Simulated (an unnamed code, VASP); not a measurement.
# TePtS: VASP beside the unnamed code

```xyz
3
Lattice="3.7734 0.0377 0.0000 -1.8540 3.2490 0.0000 0.0000 0.0000 30.1058" Properties=species:S:1:pos:R:3 pbc="T T T"
Pt    0.0031    0.0001    9.0776
S     0.0332    2.1785   10.2812
Te    1.8831    1.1082    7.6412
```

Change from the starting cell: shear_xy strain +2.0%.

Alike in both runs: task single point; functional PBE; k mesh 12 × 12 × 1; occupations fermi-dirac, width 0.02 eV; no spin polarisation.

|  | VASP | unnamed code |
| --- | --- | --- |
| version | VASP 6.6.1 | unnamed code |
| potentials or method | VASP PAW PBE potentials, release 64 (Pt, S, Te) | plane waves, PAW |
| plane-wave cutoff (eV) | 520 | 420 |
| valence electrons in the cell | 22 | 40 |

VASP gave:

```
gap on the k mesh at the Fermi level (eV) : 0.90
rms of the force components (eV/Å)        : 0.100
```

Task: What did the unnamed code give for the same quantities?

Result: gap on the k mesh at the Fermi level (eV): 0.90; rms of the force components (eV/Å): 0.110.

Atom by atom the forces differ by 0.015 eV/Å (rms over components). With one functional, cell and mesh, what is left measures potentials, basis and numerics. VASP's potentials hold 22 valence electrons a cell and the unnamed code's 40, so a difference there can come from the potentials and not from the codes.

Spin-orbit coupling is off throughout.

Run times:

- unnamed code: 20 s of wall time on 4 threads of an Arm Neoverse V2, started by `dft run input.yaml --threads 4 --pin off --max-ram 5529MiB --backend cpu --events-out ev --progress --plain --runs-dir out`.

Each run was timed once on a host shared with other jobs, which can slow it. A time includes anything else that the run computed. The unnamed code was a development build. These times show the scale of the cost.
